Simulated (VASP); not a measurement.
Runs of VASP 6.6.1 on Te. The structure is that of space group Fd-3m (No. 227), or close to it. The cells are those of the table. This isn't the form of Te at room conditions, which is trigonal, of chains.

```tsv
cell	gap on the mesh (eV)	pressure (GPa)
a = 4.254 Å, angles 60.0°, 2 atoms	none	40.6
a = 4.991 Å, angles 60.0°, 2 atoms	none	(a)
a = 4.115 Å, angles 60.0°, 2 atoms	none	61.1
a = 4.473 Å, angles 60.0°, 2 atoms	none	20.3
```

Alike in all rows: task single point; level PBEsol; potentials or basis VASP PAW PBE potentials, release 64 (Te); no spin polarisation; k mesh 13 × 13 × 13; cutoff (eV) 520; smearing fermi-dirac 0.05 eV.

Question: Estimate the missing entries.

Answer: (a) 0.1.

Caveats: the PAW data sets were made with another functional, which shifts forces and pressure a little; spin-orbit coupling is left out, which moves the levels of the heavy elements; the cell stands under pressure (at least some runs).

A k mesh can miss the band edges, and the runs leave out spin-orbit coupling on Te.

A gap of «none» marks levels without a gap at the run's occupations.

Timing: 4 timed runs behind this (PBEsol single point; inputs of 2 atoms) took 24 to 46 s of wall time each, on one MPI rank of AMD EPYC 9R45 (Zen 5). Launch command: `mpirun -np 1 vasp_std > vasp.out`. The hosts were shared with other jobs, which can slow a run.
